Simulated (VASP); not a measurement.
Wanted: the native input for a VASP 6.6.1 run.

| Item | Value |
| --- | --- |
| Task | single point |
| Functional | r2SCAN |
| Potentials or basis | VASP PAW PBE potentials, release 64 (Cu, Zn, Sn_d, S) |
| Cutoff | 520 eV |
| k mesh | 6 × 6 × 6 |
| Occupations | gaussian, width 0.01 eV |
| Spin | no spin polarisation |
| Dipole correction | no |
| Further INCAR settings | ALGO = Normal; EDIFF = 1e-07; NBANDS = 46 |

ZnCu2SnS4:

```
Cu Zn Sn S
1.0
    -2.70698    2.70698    5.41129
     2.70698   -2.70698    5.41129
     2.70698    2.70698   -5.41129
Cu Zn Sn S
2 1 1 4
Direct
  0.00000 0.00000 0.00000
  0.75000 0.25000 0.50000
  0.25000 0.75000 0.50000
  0.50000 0.50000 0.00000
  0.10658 0.62870 0.99354
  0.37130 0.36484 0.47788
  0.63516 0.11304 0.00646
  0.88696 0.89342 0.52212
```

One way to write it, as run:

POSCAR

```
ZnCu2SnS4
1.0
   -2.7069829090      2.7069829090      5.4112901405
    2.7069829090     -2.7069829090      5.4112901405
    2.7069829090      2.7069829090     -5.4112901405
Cu Zn Sn S
2 1 1 4
Direct
    0.0000000000      0.0000000000      0.0000000000
    0.7500000000      0.2500000000      0.5000000000
    0.2500000000      0.7500000000      0.5000000000
    0.5000000000      0.5000000000      0.0000000000
    0.1065752453      0.6286969754      0.9935355563
    0.3713030246      0.3648385809      0.4778782699
    0.6351614191      0.1130396890      0.0064644437
    0.8869603110      0.8934247547      0.5221217301
```

INCAR.step1

```
PREC = Accurate ; ENCUT = 520
ISMEAR = 0 ; SIGMA = 0.01
LREAL = F ; LASPH = T
NELM = 60 ; NBANDS = 46
GGA = PE ; ALGO = Normal
EDIFF = 1E-4 ; LWAVE = T
LCHARG = F
```

INCAR.step2

```
PREC = Accurate ; ENCUT = 520
EDIFF = 1E-7 ; ISMEAR = 0
SIGMA = 0.01 ; LREAL = F
LASPH = T ; NELM = 60
ALGO = Normal ; ISIF = 2
LWAVE = F ; LCHARG = F
METAGGA = R2SCAN ; LMIXTAU = T
NBANDS = 46 ; ISTART = 1
```

KPOINTS

```
regular mesh
0
Gamma
  6 6 6
```

Potentials or basis: VASP PAW PBE potentials, release 64 (Cu, Zn, Sn_d, S).

The run is started by

```sh
$ cat potpaw_PBE.64/Cu/POTCAR potpaw_PBE.64/Zn/POTCAR potpaw_PBE.64/Sn_d/POTCAR potpaw_PBE.64/S/POTCAR > POTCAR
$ cp INCAR.step1 INCAR
$ mpirun -np 1 vasp_std > vasp.out
$ cp INCAR.step2 INCAR
$ mpirun -np 1 vasp_std > vasp.out
```

Results of the run:

```yaml
Pressure: 0.0 GPa
Largest_force: 0.018 eV/Å
Band_gap_on_the_k_mesh: 0.50 eV
```

Caveat: semilocal functionals underestimate gaps, and a narrow one can read as zero; the PAW data sets were made with another functional, which shifts forces and pressure a little; spin-orbit coupling is left out, which moves the levels of the heavy elements.

It took 36 min on 1 thread of Intel Xeon 8259CL, with other jobs on the host, peak memory 0.56 GiB.
